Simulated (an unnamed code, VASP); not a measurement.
## Cs in VASP and in the unnamed code

Contents of INCAR:

```
PREC = Accurate
ENCUT = 520
EDIFF = 1E-7
ISMEAR = -1
SIGMA = 0.3
LREAL = F
LASPH = T
NELM = 100
ALGO = Normal
ISIF = 2
LWAVE = F
LCHARG = T
LELF = T
LVHAR = T
NBANDS = 10
```

KPOINTS

```
Automatic mesh
0
Gamma
  8 8 8
```

Contents of POSCAR:

```
Cs
1.0
   -2.8840810378      2.8840810378      2.8840810378
    2.8840810378     -2.8840810378      2.8840810378
    2.8840810378      2.8840810378     -2.8840810378
Cs
1
Direct
    0.0000000000      0.0000000000      0.0000000000
```

Input for the unnamed code:

```yaml
crystal:
  lattice:
    - [-2.8840810378, 2.8840810378, 2.8840810378]
    - [2.8840810378, -2.8840810378, 2.8840810378]
    - [2.8840810378, 2.8840810378, -2.8840810378]
  atoms:
    - { symbol: Cs, position: [0.0, 0.0, 0.0] }
hamiltonian:
  xc: lda
  pseudopotentials:
    kind: paw
    paw:
      Cs: "pseudopotentials/Cs.paw"
basis:
  ecutwfc: 420
  fft_grid_basis: typed
kpoints:
  mp_grid: { grid: [8, 8, 8], shift: [0, 0, 0] }
magnetization:
  spin_polarized: false
scf:
  occupations: { method: fermi_dirac, width: 0.3 }
  lower_state_search: "off"
output:
  stress: true
```

Alike in both runs: task single point; functional LDA; k mesh 8 × 8 × 8; occupations fermi-dirac, width 0.3 eV; no spin polarisation.

```csv
,VASP,unnamed code
version,VASP 6.6.1,unnamed code
potentials or method,"VASP PAW LDA potentials, release 64 (Cs_sv), cutoff 520 eV","plane waves (420 eV) with PAW, scalar-relativistic"
valence electrons in the cell,9,9
```

```tsv
	VASP	unnamed code	unnamed code less VASP
pressure (GPa)	0.0	0.0	+0.01
```

LDA's correlation is that of Perdew and Zunger in VASP and of Perdew and Wang (1992) in the unnamed code.

Neither program's run includes spin-orbit coupling.

Time and hardware:

- unnamed code: 0.77 s of wall time on 2 threads of an Arm Neoverse V2, started by `dft run input.yaml --threads 2 --pin off --max-ram 5120MiB --backend cpu --events-out ev --progress --plain --runs-dir out`.

Each run was timed once on a shared host, so it is rough. A run may also have computed things that aren't shown. The unnamed code was a development build. These times show the scale of the cost.
